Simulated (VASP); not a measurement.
**InGaO: single point with PBE**

InGaO:

```
CELL_PARAMETERS angstrom
3.16785 0.00000 0.00000
0.00000 3.16785 0.00000
0.00000 0.00000 6.73440
ATOMIC_POSITIONS crystal
In 0.50000 0.50000 0.42726
Ga 0.50000 0.50000 0.99042
O 0.50000 0.50000 0.73075
```

The cell was generated, and may not be a known phase.

```yaml
Program: VASP 6.6.1
Task: single point
Functional: PBE
Potentials_or_basis: VASP PAW PBE potentials, release 64 (In_d, Ga_d, O)
Cutoff: 600 eV
k_mesh: 4 × 4 × 3
Occupations: gaussian, width 0.15 eV
Spin: no spin polarisation
```

```yaml
Pressure: 0.0 GPa
Largest_force: 0.049 eV/Å
Band_gap_on_the_k_mesh: zero (bands 16 and 17 overlap by 1.91 eV)
```

Forces on the atoms (eV/Å):
```
In   0.000  0.000 -0.049
Ga   0.000  0.000  0.003
O    0.000  0.000  0.046
```

Stress tensor (GPa, compression positive):
```
-0.14  0.00  0.00
 0.00 -0.14  0.00
 0.00  0.00  0.40
```

Levels at points of the mesh, in eV from the Fermi level:
```tsv
k point	band 13	band 14	band 15	band 16	band 17	band 18	band 19	band 20
(0.00, 0.00, 0.00)	-7.08	-1.27	-1.27	-0.83	1.90	7.50	7.50	8.87
(0.50, 0.00, 0.00)	-4.32	-3.74	-1.10	-0.75	0.08	1.05	4.87	7.44
(0.50, 0.50, 0.00)	-2.85	-2.85	-1.55	1.28	1.28	2.08	2.08	3.87
```

It took 24 s on 1 thread of Intel Xeon 8481C, with other jobs on the host, peak memory 0.21 GiB.

Caveat: the k points lie up to 0.50 Å⁻¹ apart, too coarse for converged energies and pressures of a metal; spin-orbit coupling is left out, which moves the levels of the heavy elements.
